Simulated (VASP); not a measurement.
Crystal: Pd.

```
CELL_PARAMETERS angstrom
0.00000 2.70823 2.70823
2.70823 0.00000 2.70823
2.70823 2.70823 0.00000
ATOMIC_POSITIONS crystal
Pd 0.12500 0.12500 0.12500
Pd 0.87500 0.87500 0.87500
```

This isn't the form of Pd at room conditions, which is fcc.

```yaml
Program: VASP 6.6.1
Task: relaxation of cell and atoms
Functional: PBE
Potentials_or_basis: VASP PAW PBE potentials, release 64 (Pd)
Cutoff: 600 eV
k_mesh: 10 × 10 × 10
Occupations: fermi-dirac, width 0.05 eV
Spin: collinear spin
Starting_moments: "[0.5, 0.5] μB"
```

At the start: pressure 23.8 GPa; volume 19.86 Å³/atom.

Question: Where does the relaxation end?

Answer: Over 4 steps the energy falls by 269.8 meV/atom and the volume is 24.37 Å³/atom (+22.7 %); space group Fd-3m (No. 227, to 0.1 Å) before and after; moment 0.93 μB per cell.

The path:
| step | energy change (eV) | largest force (eV/Å) | pressure (GPa) | volume (Å³) |
| --- | --- | --- | --- | --- |
| 1 | 0.0000 | 0.0000 | 23.79 | 39.73 |
| 2 | -0.2351 | 0.0000 | -7.59 | 59.21 |
| 3 | -0.5396 | 0.0000 | -0.21 | 48.94 |
| 4 | -0.5397 | 0.0000 | 0.05 | 48.74 |

Final structure:
```xyz
2
Lattice="0.0000 2.8993 2.8993 2.8993 0.0000 2.8993 2.8993 2.8993 0.0000" Properties=species:S:1:pos:R:3 pbc="T T T"
Pd    0.7248    0.7248    0.7248
Pd    5.0739    5.0739    5.0739
```

Caveat: the volume moved by over 15 % at a fixed basis, so the end points are rough.

The PBE cell relaxation behind this (2 atoms in its input) took 1.7 min of wall time on one MPI rank of Intel Xeon 8481C. The command was `mpirun -np 1 vasp_std > vasp.out`. The host was shared with other jobs, which can slow a run.
